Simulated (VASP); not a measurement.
Runs of VASP 6.6.1 on TlBr. The structure is that of space group P4mm (No. 99), or close to it. The cells are those of the table. 

```csv
cell,smearing,gap on the mesh (eV),largest force (eV/Å)
"a = 3.980, b = 3.980, c = 9.960 Å, 4 atoms",methfessel-paxton 0.0634 eV,0.49,1.07
"a = 3.980, b = 3.980, c = 8.460 Å, 4 atoms",methfessel-paxton 0.1 eV,(a),0.36
"a = 3.980, b = 3.980, c = 8.960 Å, 4 atoms",methfessel-paxton 0.1 eV,1.37,0.66
"a = 3.980, b = 3.980, c = 11.960 Å, 4 atoms",methfessel-paxton 0.1 eV,0.06,1.23
```

Alike in all rows: task single point; level PBE; potentials or basis VASP PAW PBE potentials, release 64 (Tl_d, Br); no spin polarisation; k mesh 4 × 4 × 2; cutoff (eV) 400.

Problem. Fill in the values left out.

Solution. (a) 1.77.

Caveats: spin-orbit coupling is left out, which moves the levels of the heavy elements.

A k mesh can miss the band edges, and the runs leave out spin-orbit coupling on Br, Tl.

Timing: 4 timed runs behind this (PBE single point; inputs of 4 atoms) took 67 s to 1.8 min of wall time each, on one MPI rank of Intel Xeon 8259CL. Launch command: `mpirun -np 1 vasp_std > vasp.out`. The hosts were shared with other jobs.
